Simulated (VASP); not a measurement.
**Li2ClF: single point with r2SCAN**

Li2ClF:

```xyz
4
Lattice="3.3431 0.0000 0.0000 0.0000 3.3431 0.0000 0.0000 0.0000 4.5254" Properties=species:S:1:pos:R:3 pbc="T T T"
F     0.0000    0.0000    0.0000
Li    0.0000    0.0000    2.2627
Li    1.6716    1.6716    0.0000
Cl    1.6716    1.6716    2.2627
```

This cell differs from its parent crystal: uniaxial z strain -1.7%.

```yaml
Program: VASP 6.6.1
Task: single point
Functional: r2SCAN
Potentials_or_basis: VASP PAW PBE potentials, release 64 (F, Li_sv, Cl)
Cutoff: 520 eV
k_mesh: 8 × 8 × 6
Occupations: gaussian, width 0.01 eV
Spin: no spin polarisation
```

```yaml
Band_gap_on_the_k_mesh: 7.33 eV
```

Levels at points of the mesh, in eV from the valence-band top:
```tsv
k point	band 8	band 9	band 10	band 11	band 12	band 13
(0.00, 0.00, 0.00)	-0.29	-0.05	-0.05	7.93	10.20	11.37
(0.50, 0.00, 0.00)	-1.33	-0.68	-0.04	9.77	10.59	10.61
(0.50, 0.50, 0.00)	-1.14	-0.95	-0.95	10.19	11.09	11.09
(0.00, 0.00, 0.50)	-0.81	-0.47	-0.47	10.32	10.66	10.79
(0.50, 0.00, 0.50)	-0.51	-0.26	0.00	7.33	9.63	11.65
(0.50, 0.50, 0.50)	-1.62	-1.08	-1.07	10.11	10.11	11.11
```

Wall time 2.7 min on 1 thread of Intel Xeon 8481C (shared host), peak memory 0.2 GiB.

Caveat: the cell differs from its parent crystal (uniaxial z strain -1.7%). A k mesh can miss the band edges.
